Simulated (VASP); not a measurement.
Crystal: Ho4S.

```
Ho S
1.0
    -3.37215    3.37215    5.13310
     3.37215   -3.37215    5.13310
     3.37215    3.37215   -5.13310
Ho S
8 2
Cartesian
  1.3178 5.0582 1.2833
  2.0544 -1.6861 6.4164
  5.0582 1.3178 -1.2833
  -1.6861 2.0544 3.8498
  2.0544 1.6861 6.4164
  1.3178 1.6861 1.2833
  1.6861 2.0544 3.8498
  1.6861 1.3178 -1.2833
  0.0000 3.3721 2.5665
  0.0000 0.0000 0.0000
```

The cell was generated, and may not be a known phase.

| Quantity | Value |
| --- | --- |
| Program | VASP 6.6.1 |
| Task | relaxation of cell and atoms |
| Functional | PBE |
| Potentials or basis | VASP PAW PBE potentials, release 64 (Ho_3, S), 4f in core |
| Cutoff | 500 eV |
| k mesh | 4 × 4 × 4 |
| Occupations | gaussian, width 0.2 eV |
| Spin | no spin polarisation |

At the start: pressure 30.3 GPa; volume 23.35 Å³/atom.

Question: How do energy, volume and symmetry change on relaxing?

Answer: Over 9 steps the energy falls by 1326.8 meV/atom and the volume is 27.93 Å³/atom (+19.6 %); space group I4_1/amd (No. 141, to 0.1 Å) before and after.

Step by step:
```
step  energy change (eV)  largest force (eV/Å)  pressure (GPa)  volume (Å³)
   1              0.0000                4.7169           30.28       233.48
   2             -8.4745                0.0728           -7.42       413.29
   3            -10.6352                0.9979           -2.87       334.67
   4            -11.8479                1.0646           -2.44       316.20
   5            -12.9111                0.8385            1.04       281.09
   6            -13.1709                0.0135           -0.30       283.49
   7            -13.1709                0.0102           -0.30       283.48
   8            -13.2548                0.0046           -0.02       280.75
   9            -13.2677                0.0038            0.18       279.26
```

Final structure:
```xyz
10
Lattice="-3.2964 3.2964 6.4249 3.2964 -3.2964 6.4249 3.2964 3.2964 -6.4249" Properties=species:S:1:pos:R:3 pbc="T T T"
Ho   -1.6418    1.6482    8.0311
Ho    4.9382    1.6482    1.6062
Ho    1.6482   -1.6418    4.8186
Ho    1.6482    4.9382   -1.6062
Ho    1.6418    1.6482    8.0311
Ho    1.6546    1.6482    1.6062
Ho    1.6482    1.6418    4.8186
Ho    1.6482    1.6546   -1.6062
S     0.0000    3.2964    3.2124
S     0.0000    0.0000    0.0000
```

Caveat: the volume moved by over 15 % at a fixed basis, so the end points are rough; the run has no spin polarisation.

Timing: the PBE cell relaxation behind this (10 atoms in its input) took 28 min of wall time on one MPI rank of Intel Xeon Platinum 8488C (Sapphire Rapids). Launch command: `mpirun -np 1 vasp_std > vasp.out`. The host was shared, so the time is rough.
